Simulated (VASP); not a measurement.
La, 2 atoms in the cell. Symmetry: P6_3/mmc, No. 194, hexagonal system. The conventional cell has a = 3.877 Å, b = 3.877 Å, c = 6.255 Å, α = 90.00°, β = 90.00°, γ = 120.00°. La (site symmetry -6m2) has 12 La at 3.85 to 3.88 Å within 5.0 Å. 

| Quantity | Value |
| --- | --- |
| Program | VASP 6.6.1 |
| Task | single point |
| Functional | PBE |
| Potentials or basis | VASP PAW PBE potentials, release 64 (La) |
| Cutoff | 500 eV |
| k mesh | 11 × 11 × 6 |
| Occupations | fermi-dirac, width 0.05 eV |
| Spin | collinear spin |
| Starting moments | [1.0, 1.0] μB |
| Dipole correction | no |
| Further INCAR settings | ALGO = Normal; EDIFF = 1e-06; NBANDS = 22 |

Potentials or basis: VASP PAW PBE potentials, release 64 (La).

The run is started by

```console
$ cat potpaw_PBE.64/La/POTCAR > POTCAR
$ mpirun -np 1 vasp_std > vasp.out
```

Hardware: 1 thread of Intel(R) Xeon(R) 6975P-C (Granite Rapids), on a shared host.

How long does it take, and how much memory?

Wall time 6 min on 1 thread of Intel(R) Xeon(R) 6975P-C (Granite Rapids), on a shared host, peak memory 0.33 GiB. Counts: scf iterations 18, k points 64.
